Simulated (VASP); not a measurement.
# WF2 (Fm-3m) in VASP: further runs

The runs below take WF2 through single point, with PBE+U.

All numbers are computed with VASP 6.6.1; they aren't measurements. Logs are shortened: lines on timing, memory, paths and dates and some standing lists are left out, and cuts for length are marked.

**1. The cell of the first run**

The structure is cubic, space group Fm-3m (No. 225). Conventional cell: a = 5.213 Å, b = 5.213 Å, c = 5.213 Å, α = 90.00°, β = 90.00°, γ = 90.00°. Within 3.0 Å of W (site symmetry m-3m) lie 8 F at 2.26 Å. Within 3.0 Å of F (site symmetry -43m) lie 4 W at 2.26 Å and 6 F at 2.61 Å.

**2. Single point, PBE+U**

Contents of INCAR:

```
SYSTEM = WF2
ALGO = Normal ; EDIFF = 1E-7
ENCUT = 520 ; GGA = PE
ISIF = 2 ; ISMEAR = 0
LASPH = .TRUE. ; LCHARG = .FALSE.
LDAU = .TRUE. ; LDAUJ = 0 0
LDAUL = 2 -1 ; LDAUPRINT = 1
LDAUTYPE = 2 ; LDAUU = 6.2 0
LMAXMIX = 4 ; LREAL = .FALSE.
LWAVE = .FALSE. ; NBANDS = 21
NELM = 150 ; PREC = Accurate
SIGMA = 0.02
```

Contents of KPOINTS:

```
k-points
0
G
  10 10 10
  0 0 0
```

Contents of POSCAR:

```
WF2
1.0
    0.0000000000      2.6062504969      2.6062504969
    2.6062504969      0.0000000000      2.6062504969
    2.6062504969      2.6062504969      0.0000000000
W F
1 2
Direct
    0.0000000000      0.0000000000      0.0000000000
    0.2500000000      0.2500000000      0.2500000000
    0.7500000000      0.7500000000      0.7500000000
```

Potentials or basis: VASP PAW PBE potentials, release 64 (W_sv, F).

On the command line:

```bash
cat potpaw_PBE.64/W_sv/POTCAR potpaw_PBE.64/F/POTCAR > POTCAR
mpirun -np 1 vasp_std > vasp.out
```

OUTCAR:

```text
SYSTEM = WF2
   EDIFF = 1E-7
   ENCUT = 520
   GGA = PE
   ISIF = 2
   ISMEAR = 0
   LASPH = .TRUE.
   LREAL = .FALSE.
   NELM = 150
   PREC = Accurate

 ion  position               nearest neighbor table
   1  0.000  0.000  0.000-   3 2.26   3 2.26   3 2.26   2 2.26   3 2.26   2 2.26   2 2.26   2 2.26

   2  0.250  0.250  0.250-   1 2.26   1 2.26   1 2.26   1 2.26
   3  0.750  0.750  0.750-   1 2.26   1 2.26   1 2.26   1 2.26

  LATTYP: Found a face centered cubic cell.
 ALAT       =     5.2125009938

  Lattice vectors:

 A1 = (   0.0000000000,   2.6062504969,   2.6062504969)
 A2 = (   2.6062504969,   0.0000000000,   2.6062504969)
 A3 = (   2.6062504969,   2.6062504969,   0.0000000000)

Analysis of symmetry for initial positions (statically):
=====================================================================
 Subroutine PRICEL returns:
 Original cell was already a primitive cell.

 Routine SETGRP: Setting up the symmetry group for a
 face centered cubic supercell.

 Subroutine GETGRP returns: Found 48 space group operations
 (whereof 48 operations were pure point group operations)
 out of a pool of 48 trial point group operations.

The static configuration has the point symmetry O_h .

Analysis of symmetry for dynamics (positions and initial velocities):
=====================================================================
 Subroutine PRICEL returns:
 Original cell was already a primitive cell.

 Routine SETGRP: Setting up the symmetry group for a
 face centered cubic supercell.

 Subroutine GETGRP returns: Found 48 space group operations
 (whereof 48 operations were pure point group operations)
 out of a pool of 48 trial point group operations.

The dynamic configuration has the point symmetry O_h .

 Subroutine INISYM returns: Found 48 space group operations
 (whereof 48 operations are pure point group operations),
 and found     1 'primitive' translations

----------------------------------------------------------------------------------------

                                     Primitive cell

  volume of cell :      35.4061

[... 131 lines left out ...]

atom =   1  type =  1  l = 2

 onsite density matrix

spin component  1

  0.0624  0.0000 -0.0000 -0.0000 -0.0000
  0.0000  0.0624 -0.0000  0.0000 -0.0000
 -0.0000 -0.0000  0.8080  0.0000  0.0000
 -0.0000  0.0000  0.0000  0.0624  0.0000
 -0.0000 -0.0000  0.0000  0.0000  0.8080

spin component  2

  0.0624  0.0000 -0.0000 -0.0000 -0.0000
  0.0000  0.0624 -0.0000  0.0000 -0.0000
 -0.0000 -0.0000  0.8080  0.0000  0.0000
 -0.0000  0.0000  0.0000  0.0624  0.0000
 -0.0000 -0.0000  0.0000  0.0000  0.8080

 occupancies and eigenvectors

  o =  0.0624  v =  1.0000  0.0000  0.0000  0.0000  0.0000  0.0000  0.0000  0.0000  0.0000  0.0000      0.0000  0.0000  0.0000  0.0000  0.0000  0.0000  0.0000  0.0000  0.0000  0.0000
  o =  0.0624  v =  0.0000  0.0000  0.0000  0.0000  0.0000  1.0000  0.0000  0.0000  0.0000  0.0000      0.0000  0.0000  0.0000  0.0000  0.0000  0.0000  0.0000  0.0000  0.0000  0.0000
  o =  0.0624  v =  0.0000 -0.0428  0.0000 -0.9991 -0.0000  0.0000  0.0000  0.0000  0.0000  0.0000      0.0000  0.0000  0.0000  0.0000  0.0000  0.0000  0.0000  0.0000  0.0000  0.0000
  o =  0.0624  v =  0.0000  0.0000  0.0000  0.0000  0.0000  0.0000 -0.0428  0.0000 -0.9991 -0.0000      0.0000  0.0000  0.0000  0.0000  0.0000  0.0000  0.0000  0.0000  0.0000  0.0000
  o =  0.0624  v =  0.0000 -0.9991 -0.0000  0.0428 -0.0000  0.0000  0.0000  0.0000  0.0000  0.0000      0.0000  0.0000  0.0000  0.0000  0.0000  0.0000  0.0000  0.0000  0.0000  0.0000
  o =  0.0624  v =  0.0000  0.0000  0.0000  0.0000  0.0000  0.0000 -0.9991 -0.0000  0.0428 -0.0000      0.0000  0.0000  0.0000  0.0000  0.0000  0.0000  0.0000  0.0000  0.0000  0.0000
  o =  0.8080  v =  0.0000 -0.0000 -0.1935 -0.0000  0.9811  0.0000  0.0000  0.0000  0.0000  0.0000      0.0000  0.0000  0.0000  0.0000  0.0000  0.0000  0.0000  0.0000  0.0000  0.0000
  o =  0.8080  v =  0.0000  0.0000  0.0000  0.0000  0.0000  0.0000 -0.0000 -0.1935 -0.0000  0.9811      0.0000  0.0000  0.0000  0.0000  0.0000  0.0000  0.0000  0.0000  0.0000  0.0000
  o =  0.8080  v =  0.0000  0.0000 -0.9811  0.0000 -0.1935  0.0000  0.0000  0.0000  0.0000  0.0000      0.0000  0.0000  0.0000  0.0000  0.0000  0.0000  0.0000  0.0000  0.0000  0.0000
  o =  0.8080  v =  0.0000  0.0000  0.0000  0.0000  0.0000  0.0000  0.0000 -0.9811  0.0000 -0.1935      0.0000  0.0000  0.0000  0.0000  0.0000  0.0000  0.0000  0.0000  0.0000  0.0000

 number of electron      28.0000018 magnetization

 Free energy of the ion-electron system (eV)
  ---------------------------------------------------
  ext. energy  EPLUGINS =         0.00000000
  ---------------------------------------------------
  free energy    TOTEN  =       -13.87508641 eV

  energy without entropy =      -13.87508524  energy(sigma->0) =      -13.87508583

 E-fermi :   7.0144     XC(G=0): -11.5419

 val. band max:        6.9744313494   @ k =   0.5000   0.5000   0.0000
 cond. band min:       7.0491962295   @ k =   0.0000   0.0000   0.0000
 fundamental gap:      0.0747648801
 Fermi energy:         7.0144436235

 k-point     1 :       0.0000    0.0000    0.0000
  band No.  band energies     occupation
      1     -66.4673      2.00000
      2     -30.7262      2.00000
      3     -30.7261      2.00000
      4     -30.7259      2.00000
      5     -19.7222      2.00000
      6     -18.4240      2.00000
[... 565 lines left out ...]
     20      18.8299      0.00000
     21      19.1986      0.00000

 [... further k-points ...]
[... 5 lines left out ...]
  --------------------------------------------------------------------------------------
  -------------------------------------------------------------------------------------
  Total        2.8192429      2.8192429      2.8192429     -0.0000000     -0.0000000      0.0000000
  in kB      127.5747194    127.5747194    127.5747194     -0.0000000     -0.0000000      0.0000000
  external PRESSURE =     127.5747194 kB  Pullay stress =       0.0000000 kB

 VOLUME and BASIS-vectors are now :
 -----------------------------------------------------------------------------
  energy-cutoff  :      520.00
  volume of cell :       35.41
      direct lattice vectors                 reciprocal lattice vectors
     0.000000000  2.606250497  2.606250497    -0.191846486  0.191846486  0.191846486
     2.606250497  0.000000000  2.606250497     0.191846486 -0.191846486  0.191846486
     2.606250497  2.606250497  0.000000000     0.191846486  0.191846486 -0.191846486

 POSITION                                       TOTAL-FORCE (eV/Angst)
 -----------------------------------------------------------------------------------
      0.00000      0.00000      0.00000         0.000000     -0.000000      0.000000
      1.30313      1.30313      1.30313        -0.000000     -0.000000     -0.000000
      3.90938      3.90938      3.90938         0.000000      0.000000      0.000000
 -----------------------------------------------------------------------------------
    total drift:                                0.000000      0.000000      0.000000

  FREE ENERGIE OF THE ION-ELECTRON SYSTEM (eV)
  ---------------------------------------------------
  free  energy   TOTEN  =       -13.8750864116 eV

  energy  without entropy=      -13.8750852421  energy(sigma->0) =      -13.87508583
```

OSZICAR:

```text
N       E                     dE             d eps       ncg     rms          rms(c)
DAV:   1     0.257916563195E+03    0.25792E+03   -0.15649E+04  1974   0.145E+03
DAV:   2     0.839401651354E+00   -0.25708E+03   -0.24814E+03  2243   0.414E+02
DAV:   3    -0.117471195273E+02   -0.12587E+02   -0.12382E+02  2195   0.888E+01
DAV:   4    -0.118497944054E+02   -0.10267E+00   -0.10263E+00  2049   0.888E+00
DAV:   5    -0.118507063912E+02   -0.91199E-03   -0.91198E-03  2189   0.809E-01    0.141E+01
DAV:   6    -0.120391192567E+02   -0.18841E+00   -0.65087E+00  2118   0.217E+01    0.717E+00
DAV:   7    -0.128724450106E+02   -0.83333E+00   -0.54773E-01  2044   0.609E+00    0.490E+00
DAV:   8    -0.138162337741E+02   -0.94379E+00   -0.59062E-01  2029   0.503E+00    0.109E+00
DAV:   9    -0.138664792162E+02   -0.50245E-01   -0.54983E-02  2184   0.183E+00    0.543E-01
DAV:  10    -0.138732879998E+02   -0.68088E-02   -0.20926E-02  1974   0.120E+00    0.235E-01
DAV:  11    -0.138750411904E+02   -0.17532E-02   -0.23187E-03  2069   0.441E-01    0.404E-02
DAV:  12    -0.138750733113E+02   -0.32121E-04   -0.76667E-05  2029   0.738E-02    0.247E-02
DAV:  13    -0.138750864722E+02   -0.13161E-04   -0.42437E-05  1999   0.492E-02    0.657E-03
DAV:  14    -0.138750864116E+02    0.60583E-07   -0.78871E-07  2114   0.772E-03
   1 F= -.13875086E+02 E0= -.13875086E+02  d E =-.116952E-05
```

It took 34 s on 1 thread of Intel Xeon Platinum 8488C (Sapphire Rapids), shared host; peak memory 0.17 GiB.

Results:

* Free energy: -13.8751 eV
* Pressure: 12.8 GPa
* Band gap on the k mesh: 0.07 eV, indirect (least direct gap 1.00 eV)

Levels at points of the mesh, in eV from the valence-band top:
```csv
k point,band 12,band 13,band 14,band 15,band 16,band 17
"(0.00, 0.00, 0.00)",-6.48,-0.93,-0.93,0.07,6.06,6.06
"(0.50, 0.00, 0.00)",-7.28,-0.40,-0.40,3.74,5.14,5.54
"(0.50, 0.50, 0.00)",-6.13,-1.00,0.00,3.56,5.32,5.32
```

Eigenvalues of the final occupation matrices:
| site | spin | trace | eigenvalues |
| --- | --- | --- | --- |
| site 1 d | 1 | 1.80 | 0.06 0.06 0.06 0.81 0.81 |
| site 1 d | 2 | 1.80 | 0.06 0.06 0.06 0.81 0.81 |

Caveat: spin-orbit coupling is left out, which moves the levels of the heavy elements.

**3. Single point, PBE+U**

This run uses another cell than the first one, of 12.32 Å³/atom, 1.043 times its volume.

Contents of INCAR:

```
ALGO     = Normal         # electronic algorithm
EDIFF    = 1E-6           # SCF threshold, eV
ENCUT    = 520            # plane-wave cutoff, eV
GGA      = PE             # functional
ISIF     = 2              # what is computed and relaxed
ISMEAR   = 0              # smearing method
LASPH    = T              # aspherical terms in the spheres
LCHARG   = T              # write CHGCAR
LDAU     = T              # DFT+U
LDAUJ    = 0 0          
LDAUL    = 2 -1           # shell
LDAUPRINT= 1            
LDAUTYPE = 2            
LDAUU    = 6.2 0          # U, eV
LELF     = T              # ELF
LMAXMIX  = 4              # l up to which the mixer works
LREAL    = F              # projectors in reciprocal space
LVHAR    = T            
LWAVE    = F              # write WAVECAR
NBANDS   = 21             # bands
NELM     = 150            # most SCF steps
PREC     = Accurate       # precision mode
SIGMA    = 0.02           # smearing width, eV
```

Contents of KPOINTS:

```
k-points
0
Gamma
  10 10 10
```

Contents of POSCAR:

```
WF2
1.0
    0.0000000000      2.6434876778      2.6434876778
    2.6434876778      0.0000000000      2.6434876778
    2.6434876778      2.6434876778      0.0000000000
W F
1 2
Direct
    0.0000000000      0.0000000000      0.0000000000
    0.2500000000      0.2500000000      0.2500000000
    0.7500000000      0.7500000000      0.7500000000
```

Potentials or basis: VASP PAW PBE potentials, release 64 (W_sv, F).

On the command line:

```bash
cat potpaw_PBE.64/W_sv/POTCAR potpaw_PBE.64/F/POTCAR > POTCAR
mpirun -np 1 vasp_std > vasp.out
```

Wall time 49 s (1 thread of Intel Xeon Platinum 8488C (Sapphire Rapids), shared host); peak memory 0.17 GiB.

It converged, with:

| Item | Value |
| --- | --- |
| Free energy | -13.9668 eV |
| Pressure | 5.8 GPa |

Levels at points of the mesh, in eV from the Fermi level:
| k point | band 12 | band 13 | band 14 | band 15 | band 16 | band 17 |
| --- | --- | --- | --- | --- | --- | --- |
| (0.00, 0.00, 0.00) | -6.24 | -0.86 | -0.86 | 0.00 | 5.89 | 5.89 |
| (0.50, 0.00, 0.00) | -7.00 | -0.38 | -0.38 | 3.63 | 5.13 | 5.43 |
| (0.50, 0.50, 0.00) | -5.90 | -0.93 | -0.01 | 3.53 | 5.24 | 5.24 |

Eigenvalues of the final occupation matrices:
```csv
site,spin,trace,eigenvalues
site 1 d,1,1.79,0.06 0.06 0.06 0.81 0.81
site 1 d,2,1.79,0.06 0.06 0.06 0.81 0.81
```

Caveat: spin-orbit coupling is left out, which moves the levels of the heavy elements; U without spin polarisation on a metal has little footing.

**4. Single point, PBE+U**

This run uses another cell than the first one, of 12.83 Å³/atom, 1.087 times its volume.

Contents of INCAR:

```
PREC = Accurate
ENCUT = 520
EDIFF = 1E-6
ISMEAR = 0
SIGMA = 0.02
LREAL = False
LASPH = True
NELM = 150
ALGO = Normal
ISIF = 2
LWAVE = False
LCHARG = False
LMAXMIX = 4
LDAU = True
LDAUTYPE = 2
LDAUL = 2 -1
LDAUU = 6.2 0
LDAUJ = 0 0
LDAUPRINT = 1
GGA = PE
NBANDS = 21
```

Contents of KPOINTS:

```
Automatic mesh
0
Gamma
  10 10 10
```

Contents of POSCAR:

```
WF2
1.0
    0.0000000000      2.6797043382      2.6797043382
    2.6797043382      0.0000000000      2.6797043382
    2.6797043382      2.6797043382      0.0000000000
W F
1 2
Direct
    0.0000000000      0.0000000000      0.0000000000
    0.2500000000      0.2500000000      0.2500000000
    0.7500000000      0.7500000000      0.7500000000
```

On the command line:

```bash
cat potpaw_PBE.64/W_sv/POTCAR potpaw_PBE.64/F/POTCAR > POTCAR
mpirun -np 1 vasp_std > vasp.out
```

It took 44 s on 1 thread of Intel Xeon Platinum 8488C (Sapphire Rapids), shared host; peak memory 0.17 GiB.

It converged, with:

```
Free energy            : -13.9985 eV
Pressure               : 0.2 GPa
Band gap on the k mesh : zero (band 14 reaches 5.89 eV, above the bottom of band 15 at 5.85 eV)
```

Levels at points of the mesh, in eV from the Fermi level:
| k point | band 11 | band 12 | band 13 | band 14 | band 15 | band 16 | band 17 | band 18 |
| --- | --- | --- | --- | --- | --- | --- | --- | --- |
| (0.00, 0.00, 0.00) | -6.00 | -6.00 | -0.79 | -0.79 | -0.05 | 5.76 | 5.76 | 5.76 |
| (0.50, 0.00, 0.00) | -6.73 | -6.73 | -0.34 | -0.34 | 3.55 | 5.15 | 5.34 | 5.34 |
| (0.50, 0.50, 0.00) | -6.12 | -5.67 | -0.85 | -0.01 | 3.51 | 5.18 | 5.18 | 6.49 |

Eigenvalues of the final occupation matrices:
| site | spin | trace | eigenvalues |
| --- | --- | --- | --- |
| site 1 d | 1 | 1.77 | 0.05 0.05 0.05 0.81 0.81 |
| site 1 d | 2 | 1.77 | 0.05 0.05 0.05 0.81 0.81 |

Caveat: spin-orbit coupling is left out, which moves the levels of the heavy elements; U without spin polarisation on a metal has little footing.

**5. Single point, PBE+U**

This run uses another cell than the first one, of 12.83 Å³/atom, 1.087 times its volume.

Contents of INCAR:

```
SYSTEM = WF2
PREC = Accurate ; ENCUT = 520
EDIFF = 1E-6 ; ISMEAR = 0
SIGMA = 0.02 ; LREAL = .False.
LASPH = .True. ; NELM = 150
ALGO = Normal ; ISIF = 2
LWAVE = .False. ; LCHARG = .False.
LMAXMIX = 4 ; LDAU = .True.
LDAUTYPE = 2 ; LDAUL = 2 -1
LDAUU = 6.2 0 ; LDAUJ = 0 0
LDAUPRINT = 1 ; GGA = PE
NBANDS = 21
```

Contents of KPOINTS:

```
Automatic mesh
0
Gamma
  10 10 10
  0 0 0
```

POSCAR is that of step 4.

On the command line:

```bash
cat potpaw_PBE.64/W_sv/POTCAR potpaw_PBE.64/F/POTCAR > POTCAR
mpirun -np 1 vasp_std > vasp.out
```

Run time: 42 s. Hardware: 1 thread of Intel Xeon Platinum 8488C (Sapphire Rapids), shared host; peak memory 0.17 GiB.

It converged, with:

```
Free energy            : -13.9985 eV
Pressure               : 0.2 GPa
Band gap on the k mesh : zero (band 14 reaches 5.89 eV, above the bottom of band 15 at 5.85 eV)
```

Levels at points of the mesh, in eV from the Fermi level:
```
           k point  band 10  band 11  band 12  band 13  band 14  band 15  band 16  band 17  band 18  band 19
(0.00, 0.00, 0.00)    -6.00    -6.00    -6.00    -0.79    -0.79    -0.05     5.76     5.76     5.76    10.72
(0.50, 0.00, 0.00)    -7.16    -6.73    -6.73    -0.34    -0.34     3.55     5.15     5.34     5.34     5.72
(0.50, 0.50, 0.00)    -6.12    -6.12    -5.67    -0.85    -0.01     3.51     5.18     5.18     6.49     7.20
```

Eigenvalues of the final occupation matrices:
| site | spin | trace | eigenvalues |
| --- | --- | --- | --- |
| site 1 d | 1 | 1.77 | 0.05 0.05 0.05 0.81 0.81 |
| site 1 d | 2 | 1.77 | 0.05 0.05 0.05 0.81 0.81 |

Caveat: spin-orbit coupling is left out, which moves the levels of the heavy elements; U without spin polarisation on a metal has little footing.

**6. Single point, PBE+U**

This run uses another cell than the first one, of 13.34 Å³/atom, 1.130 times its volume.

Contents of INCAR:

```
SYSTEM = WF2
  ALGO = Normal
  EDIFF = 1E-6
  ENCUT = 520
  GGA = PE
  ISIF = 2
  ISMEAR = 0
  LASPH = .True.
  LCHARG = .False.
  LDAU = .True.
  LDAUJ = 0 0
  LDAUL = 2 -1
  LDAUPRINT = 1
  LDAUTYPE = 2
  LDAUU = 6.2 0
  LMAXMIX = 4
  LREAL = .False.
  LWAVE = .False.
  NBANDS = 21
  NELM = 150
  PREC = Accurate
  SIGMA = 0.02
```

Contents of KPOINTS:

```
k-points
0
Gamma
  10 10 10
  0 0 0
```

Contents of POSCAR:

```
WF2
1.0
    0.0000000000      2.7149676497      2.7149676497
    2.7149676497      0.0000000000      2.7149676497
    2.7149676497      2.7149676497      0.0000000000
W F
1 2
Direct
    0.0000000000      0.0000000000      0.0000000000
    0.2500000000      0.2500000000      0.2500000000
    0.7500000000      0.7500000000      0.7500000000
```

Potentials or basis: VASP PAW PBE potentials, release 64 (W_sv, F).

On the command line:

```bash
cat potpaw_PBE.64/W_sv/POTCAR potpaw_PBE.64/F/POTCAR > POTCAR
mpirun -np 1 vasp_std > vasp.out
```

Wall time 59 s (1 thread of Intel Xeon Platinum 8488C (Sapphire Rapids), shared host); peak memory 0.19 GiB.

It converged, with:

```
Free energy            : -13.9829 eV
Pressure               : -4.1 GPa
Band gap on the k mesh : zero (band 14 reaches 5.40 eV, above the bottom of band 15 at 5.32 eV)
```

Levels at points of the mesh, in eV from the Fermi level:
```
           k point  band 12  band 13  band 14  band 15  band 16  band 17
(0.00, 0.00, 0.00)    -5.77    -0.72    -0.72    -0.09     5.64     5.64
(0.50, 0.00, 0.00)    -6.46    -0.31    -0.31     3.47     5.16     5.26
(0.50, 0.50, 0.00)    -5.45    -0.78    -0.01     3.50     5.12     5.12
```

Eigenvalues of the final occupation matrices:
| site | spin | trace | eigenvalues |
| --- | --- | --- | --- |
| site 1 d | 1 | 1.76 | 0.05 0.05 0.05 0.81 0.81 |
| site 1 d | 2 | 1.76 | 0.05 0.05 0.05 0.81 0.81 |

Caveat: spin-orbit coupling is left out, which moves the levels of the heavy elements; U without spin polarisation on a metal has little footing.

**7. Overview**

| cell | gap on the mesh (eV) | pressure (GPa) |
| --- | --- | --- |
| a = 3.686 Å, angles 60.0°, 3 atoms | 0.07 | 12.8 |
| a = 3.738 Å, angles 60.0°, 3 atoms | - | 5.8 |
| a = 3.790 Å, angles 60.0°, 3 atoms | none | 0.2 |
| a = 3.840 Å, angles 60.0°, 3 atoms | none | -4.1 |

Alike in all rows: task single point; level PBE+U; potentials or basis VASP PAW PBE potentials, release 64 (W_sv, F); no spin polarisation; W d U = 6.2 eV; k mesh 10 × 10 × 10; cutoff (eV) 520; smearing gaussian 0.02 eV.

Caveats: spin-orbit coupling is left out, which moves the levels of the heavy elements; U without spin polarisation on a metal has little footing (some runs).

Absolute energies hang on the potentials; compare differences alone.
